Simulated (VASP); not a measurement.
Runs of VASP 6.6.1 on K. The structure is that of space group Fd-3m (No. 227), or close to it. The cells are those of the table. This isn't the form of K at room conditions, which is bcc.

| level | potentials or basis | cell | gap on the mesh (eV) | pressure (GPa) |
| --- | --- | --- | --- | --- |
| LDA | VASP PAW LDA potentials, release 64 (K_sv) | a = 5.679 Å, angles 60.0°, 2 atoms | none | (a) |
| LDA | VASP PAW LDA potentials, release 64 (K_sv) | a = 4.949 Å, angles 60.0°, 2 atoms | none | 3.9 |
| PBE | VASP PAW PBE potentials, release 64 (K_sv) | a = 6.281 Å, angles 60.0°, 2 atoms | none | 0.4 |
| LDA | VASP PAW LDA potentials, release 64 (K_sv) | a = 5.447 Å, angles 60.0°, 2 atoms | none | 1.7 |

Alike in all rows: task single point; no spin polarisation; k mesh 9 × 9 × 9; cutoff (eV) 500; smearing fermi-dirac 0.08 eV.

Task: Estimate the missing entries.

Result: (a) 1.1.

Caveats: the cell stands under pressure (at least some runs).

A gap of «none» marks levels without a gap at the run's occupations.

Wall-clock times with 2 atoms in the input: LDA single point (3 runs), 18 to 33 s each; PBE single point, 34 s. They ran on one MPI rank of Intel Xeon 8481C. Launch command: `mpirun -np 1 vasp_std > vasp.out`. Each time covers all that its run computed. The hosts were shared, so the times are rough.
